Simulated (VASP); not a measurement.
# TiB2 (P6/mmm) in VASP: vibrations by perturbation theory with PBE

Aim: the vibrations by perturbation theory of TiB2 with PBE.

All numbers are computed with VASP 6.6.1; they aren't measurements. Logs are shortened: lines on timing, memory, paths and dates and some standing lists are left out, and cuts for length are marked.

## 1. The cell of the first run

The structure is hexagonal, space group P6/mmm (No. 191). Conventional cell: a = 3.032 Å, b = 3.032 Å, c = 3.224 Å, α = 90.00°, β = 90.00°, γ = 120.00°. Ti (site symmetry 6/mmm) has 12 B at 2.38 Å and 8 Ti at 3.03 to 3.22 Å within 3.3 Å. B (site symmetry -6m2) has 3 B at 1.75 Å and 6 Ti at 2.38 Å within 2.4 Å.

## 2. Vibrations by perturbation theory, PBE

The input, INCAR:

```
PREC = Accurate
ENCUT = 520
EDIFF = 1E-8
ISMEAR = 0
SIGMA = 0.1
LREAL = F
LASPH = T
NELM = 80
ALGO = Normal
ISIF = 2
LWAVE = F
LCHARG = F
GGA = PE
NBANDS = 16
IBRION = 8
NSW = 1
```

The input, KPOINTS:

```
Automatic mesh
0
Gamma
  16 16 14
```

The input, POSCAR:

```
TiB2
1.0
    3.0320894355      0.0000000000      0.0000000000
   -1.5160447178      2.6258664777      0.0000000000
    0.0000000000      0.0000000000      3.2237725554
Ti B
1 2
Direct
    0.0000000000      0.0000000000      0.0000000000
    0.3333333333      0.6666666667      0.5000000000
    0.6666666667      0.3333333333      0.5000000000
```

Potentials or basis: VASP PAW PBE potentials, release 64 (Ti_sv, B).

The run is started by

```sh
cat potpaw_PBE.64/Ti_sv/POTCAR potpaw_PBE.64/B/POTCAR > POTCAR
mpirun -np 1 vasp_std > vasp.out
```

OUTCAR:

```text
PREC = Accurate
   ENCUT = 520
   EDIFF = 1E-8
   ISMEAR = 0
   LREAL = F
   LASPH = T
   NELM = 80
   ISIF = 2
   GGA = PE
   IBRION = 8
   NSW = 1

 ion  position               nearest neighbor table
   1  0.000  0.000  0.000-   2 2.38   3 2.38   2 2.38   3 2.38   3 2.38   3 2.38   2 2.38   2 2.38
                             3 2.38   3 2.38   2 2.38   2 2.38
   2  0.333  0.667  0.500-   3 1.75   3 1.75   3 1.75   1 2.38   1 2.38   1 2.38   1 2.38   1 2.38
                             1 2.38
   3  0.667  0.333  0.500-   2 1.75   2 1.75   2 1.75   1 2.38   1 2.38   1 2.38   1 2.38   1 2.38
                             1 2.38

  LATTYP: Found a hexagonal cell.
 ALAT       =     3.0320894355
 C/A-ratio  =     1.0632181616

  Lattice vectors:

 A1 = (   3.0320894355,   0.0000000000,   0.0000000000)
 A2 = (  -1.5160447178,   2.6258664777,   0.0000000000)
 A3 = (   0.0000000000,   0.0000000000,   3.2237725554)

Analysis of symmetry for initial positions (statically):
=====================================================================
 Subroutine PRICEL returns:
 Original cell was already a primitive cell.

 Routine SETGRP: Setting up the symmetry group for a
 hexagonal supercell.

 Subroutine GETGRP returns: Found 24 space group operations
 (whereof 24 operations were pure point group operations)
 out of a pool of 24 trial point group operations.

The static configuration has the point symmetry D_6h.

Analysis of symmetry for dynamics (positions and initial velocities):
=====================================================================
 Subroutine PRICEL returns:
 Original cell was already a primitive cell.

 Routine SETGRP: Setting up the symmetry group for a
 hexagonal supercell.

 Subroutine GETGRP returns: Found 24 space group operations
 (whereof 24 operations were pure point group operations)
 out of a pool of 24 trial point group operations.

The dynamic configuration has the point symmetry D_6h.

 Subroutine INISYM returns: Found 24 space group operations
 (whereof 24 operations are pure point group operations),
 and found     1 'primitive' translations

----------------------------------------------------------------------------------------

                                     Primitive cell

  volume of cell :      25.6672

  direct lattice vectors                    reciprocal lattice vectors
     3.032089436  0.000000000  0.000000000     0.329805575  0.190413338  0.000000000
    -1.516044718  2.625866478  0.000000000     0.000000000  0.380826675  0.000000000
     0.000000000  0.000000000  3.223772555     0.000000000  0.000000000  0.310195581

  length of vectors
     3.032089436  3.032089436  3.223772555     0.380826675  0.380826675  0.310195581

  position of ions in fractional coordinates (direct lattice)
     0.000000000  0.000000000  0.000000000
     0.333333333  0.666666667  0.500000000
     0.666666667  0.333333333  0.500000000

  ion indices of the primitive-cell ions
   primitive index   ion index
                 1           1
                 2           2
                 3           3

----------------------------------------------------------------------------------------

 KPOINTS: Automatic mesh

Automatic generation of k-mesh.
 Grid dimensions read from file:
 generate k-points for:   16   16   14

 Generating k-lattice:

  Cartesian coordinates                     Fractional coordinates (reciprocal lattice)
[... 91 lines left out ...]
 non-spin polarized calculation
 Gauss-broadening in eV      SIGMA  =   0.10
  energy-cutoff  :      520.00
  volume of cell :       25.67
 maximum number of plane-waves:       719
 NGX is ok and might be reduce to    24

--------------------------------------- Ionic step        1  -------------------------------------------

 number of electron      18.0000001 magnetization

 Free energy of the ion-electron system (eV)
  ---------------------------------------------------
  ext. energy  EPLUGINS =         0.00000000
  ---------------------------------------------------
  free energy    TOTEN  =       -24.43152997 eV

  energy without entropy =      -24.43030209  energy(sigma->0) =      -24.43091603

 E-fermi :  10.0250     XC(G=0): -12.7670

 val. band max:       10.0103004545   @ k =   0.0625   0.0625   0.3571
 cond. band min:      10.0367448937   @ k =   0.0625   0.0625   0.2857
 fundamental gap:      0.0264444392
 Fermi energy:        10.0250023702

 k-point     1 :       0.0000    0.0000    0.0000
  band No.  band energies     occupation
      1     -46.9611      2.00000
      2     -23.3130      2.00000
      3     -22.9992      2.00000
      4     -22.9992      2.00000
      5      -3.5084      2.00000
      6       7.3784      2.00000
[... 433 lines left out ...]
      3     -23.2524      2.00000
      4     -23.1289      2.00000
      5      -0.9437      2.00000
      6       3.3206      2.00000
[... 8 lines left out ...]
     15      18.4843      0.00000
     16      19.6518      0.00000

 [... further k-points ...]
[... 5 lines left out ...]
  --------------------------------------------------------------------------------------
  -------------------------------------------------------------------------------------
  Total        0.0261791      0.0261791      0.0296704     -0.0000000      0.0000000      0.0000000
  in kB        1.6341316      1.6341316      1.8520581     -0.0000000      0.0000000      0.0000000
  external PRESSURE =       1.7067738 kB  Pullay stress =       0.0000000 kB

 VOLUME and BASIS-vectors are now :
 -----------------------------------------------------------------------------
  energy-cutoff  :      520.00
  volume of cell :       25.67
      direct lattice vectors                 reciprocal lattice vectors
     3.032089436  0.000000000  0.000000000     0.329805575  0.190413338  0.000000000
    -1.516044718  2.625866478  0.000000000     0.000000000  0.380826675  0.000000000
     0.000000000  0.000000000  3.223772555     0.000000000  0.000000000  0.310195581

 POSITION                                       TOTAL-FORCE (eV/Angst)
 -----------------------------------------------------------------------------------
      0.00000      0.00000      0.00000         0.000000      0.000000      0.000000
     -0.00000      1.75058      1.61189         0.000000     -0.000000     -0.000000
      1.51604      0.87529      1.61189        -0.000000      0.000000      0.000000
 -----------------------------------------------------------------------------------
    total drift:                               -0.000000      0.000000      0.000000

  FREE ENERGIE OF THE ION-ELECTRON SYSTEM (eV)
  ---------------------------------------------------
  free  energy   TOTEN  =       -24.4315299714 eV

  energy  without entropy=      -24.4303020923  energy(sigma->0) =      -24.43091603

[... ionic steps 2 to 3 ...]

--------------------------------------- Ionic step        4  -------------------------------------------

------------------------ aborting loop because EDIFF is reached ----------------------------------------
[... 11 lines left out ...]
[... ionic steps 8 to 8 ...]

--------------------------------------- Ionic step        9  -------------------------------------------

 Free energy of the ion-electron system (eV)
  ---------------------------------------------------
  ---------------------------------------------------
  free energy    TOTEN  =        -0.04487755 eV

  energy without entropy =       -0.04487755

------------------------ aborting loop because EDIFF is reached ----------------------------------------

 INTERNAL STRAIN TENSOR  FOR ION    2  DIRECTION 3   (eV/Angst):
 -----------------------------------------------------------------------------
    -0.00144 -0.00000 -0.00000
     0.00000 -0.00144 -0.00000
     0.00000 -0.00000 -0.00171

 INTERNAL STRAIN TENSOR FOR ION    3 for displacements in x,y,z  (eV/Angst):
          X           Y           Z          XY          YZ          ZX
  --------------------------------------------------------------------------------
  x    -0.00000     0.00000     0.00000     2.95582     0.00000     0.00000
  y     2.95582    -2.95582    -0.00000     0.00000     0.00000     0.00000
  z     0.00000     0.00000     0.00000     0.00000    -0.00000     0.00000

 SECOND DERIVATIVES (NOT SYMMETRIZED)
 ------------------------------------
               1X          1Y          1Z          2X          2Y          2Z          3X          3Y          3Z
  1X   -14.375457    0.000000    0.000000    7.187728   -0.000000    0.000000    7.187728   -0.000000    0.000000
  1Y     0.000000  -14.375457    0.000000   -0.000000    7.187728    0.000000   -0.000000    7.187728    0.000000
  1Z     0.000000   -0.000000  -14.482066    0.000000    0.000000    7.241033    0.000000   -0.000000    7.241033
  2X     7.166671   -0.000000    0.000000  -19.303613    0.000000    0.000000   12.136942   -0.000000    0.000000
  2Y    -0.000000    7.166671    0.000000    0.000000  -19.303613    0.000000   -0.000000   12.136942    0.000000
  2Z    -0.000000    0.000000    7.225364    0.000000   -0.000000   -9.800450    0.000000   -0.000000    2.575086
  3X     7.166671   -0.000000    0.000000   12.136942   -0.000000    0.000000  -19.303613    0.000000    0.000000
  3Y    -0.000000    7.166671    0.000000   -0.000000   12.136942    0.000000    0.000000  -19.303613    0.000000
  3Z    -0.000000    0.000000    7.225364    0.000000   -0.000000    2.575086    0.000000   -0.000000   -9.800450

 Eigenvectors and eigenvalues of the dynamical matrix
 ----------------------------------------------------

   1 f  =   26.660169 THz   167.510781 2PiTHz  889.287511 cm-1   110.257549 meV
             X         Y         Z           dx          dy          dz
      0.000000  0.000000  0.000000     0.000000   -0.000000   -0.000000
     -0.000000  1.750578  1.611886     0.445239   -0.549329    0.000000
      1.516045  0.875289  1.611886    -0.445239    0.549329    0.000000
[... 43 lines left out ...]
   9 f/i=    0.010425 THz     0.065505 2PiTHz    0.347756 cm-1     0.043116 meV
             X         Y         Z           dx          dy          dz
      0.000000  0.000000  0.000000    -0.722491   -0.407772    0.000000
     -0.000000  1.750578  1.611886    -0.343816   -0.194048    0.000000
      1.516045  0.875289  1.611886    -0.343816   -0.194048    0.000000

--------------------------------------------------------------------------------------------------------

 ELASTIC MODULI CONTR FROM IONIC RELAXATION (kBar)
 Direction    XX          YY          ZZ          XY          YZ          ZX
 --------------------------------------------------------------------------------
 XX         -34.6918     34.6918      0.0000      0.0000      0.0000     -0.0000
 YY          34.6918    -34.6918     -0.0000      0.0000     -0.0000      0.0000
 ZZ           0.0000     -0.0000     -0.0000      0.0000     -0.0000      0.0000
 XY           0.0000      0.0000      0.0000    -34.6918      0.0000     -0.0000
 YZ           0.0000     -0.0000     -0.0000      0.0000     -0.0000      0.0000
 ZX          -0.0000      0.0000      0.0000     -0.0000      0.0000     -0.0000
 --------------------------------------------------------------------------------
```

It took 55 min on 1 thread of Oxide Virtual Turin-like, shared host; peak memory 1 GiB.

What came out:

- Highest phonon frequency at Γ: 889 cm⁻¹

Phonon frequencies in cm⁻¹ (negative: imaginary):
| q point | frequencies |
| --- | --- |
| (0.000, 0.000, 0.000) | 0 0 0 512 512 514 558 889 889 |
